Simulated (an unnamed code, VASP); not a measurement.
## SnSe2: VASP beside the unnamed code

File INCAR:

```
SYSTEM = SnSe2
ALGO = Normal ; EDIFF = 1E-6
ENCUT = 500 ; GGA = PE
GGA_COMPAT = .FALSE. ; ISIF = 2
ISMEAR = 0 ; IVDW = 12
LASPH = .TRUE. ; LCHARG = .FALSE.
LREAL = .FALSE. ; LWAVE = .FALSE.
NBANDS = 20 ; NELM = 120
PREC = Accurate ; SIGMA = 0.03
```

The input KPOINTS:

```
k-points
0
G
  12 12 6
  0 0 0
```

Contents of POSCAR:

```
SnSe2
1.0
    4.0320000000      0.0000000000      0.0000000000
   -2.0160000000      3.4918144280      0.0000000000
    0.0000000000      0.0000000000      6.0099097605
Sn Se
1 2
Direct
    0.0000000000      0.0000000000      0.0000000000
    0.3333333333      0.6666666667      0.2651331237
    0.6666666667      0.3333333333      0.7348668763
```

Input for the unnamed code:

```yaml
crystal:
  lattice:
    - [4.032, 0.0, 0.0]
    - [-2.016, 3.491814428, 0.0]
    - [0.0, 0.0, 6.0099097605]
  atoms:
    - { symbol: Sn, position: [0.0, 0.0, 0.0] }
    - { symbol: Se, position: [0.3333333333, 0.6666666667, 0.2651331237] }
    - { symbol: Se, position: [0.6666666667, 0.3333333333, 0.7348668763] }
basis:
  ecutwfc: 420
kpoints:
  mp_grid: { grid: [12, 12, 6] }
hamiltonian:
  xc: pbe
  dispersion: d3bj
scf:
  occupations: { method: gaussian, width: 0.03 }
output:
  forces: true
  stress: true
  eigenvalues: true
  write_density: true
  write_potential: true
  elf: true
  volumetric_format: npy
```

Alike in both runs: task single point; functional PBE; dispersion D3(BJ); k mesh 12 × 12 × 6; occupations gaussian, width 0.03 eV; no spin polarisation.

|  | VASP | unnamed code |
| --- | --- | --- |
| version | VASP 6.6.1 | unnamed code |
| potentials or method | VASP PAW PBE potentials, release 64 (Sn_d, Se) | scalar-relativistic, plane waves, PAW |
| plane-wave cutoff (eV) | 500 | 420 |
| valence electrons in the cell | 26 | 46 |

The unnamed code gave:

* gap on the k mesh at the Fermi level (eV): none
* pressure (GPa): -5.1
* traceless stress, the component that is largest in VASP (GPa): 1.54
* rms of the force components (eV/Å): 0.181

Which values does VASP return?

gap on the k mesh at the Fermi level (eV): none; pressure (GPa): -5.1; traceless stress, the component that is largest in VASP (GPa): 1.53; rms of the force components (eV/Å): 0.177.

Atom by atom the forces differ by 0.004 eV/Å (rms over components). A gap of «none» marks a metal or a gap that the smearing closes. VASP's potentials hold 26 valence electrons a cell and the unnamed code's 46, so a difference there can come from the potentials and not from the codes.

Run times:

|  | VASP | unnamed code |
| --- | --- | --- |
| wall time | not given | 7.7 s |
| run on | 1 core | 1 thread |
| processor | Intel Xeon 6975P-C (Granite Rapids) | Intel Xeon 6975P-C (Granite Rapids) |
| launch command | `mpirun -np 1 vasp_std > vasp.out` | `dft run input.yaml --threads 1 --pin off --max-ram 2048MiB --backend cpu --events-out ev --progress --plain --runs-dir out` |

Each run was timed once on a shared host, so it is rough. A run may also have computed things that aren't shown. The unnamed code was a development build.
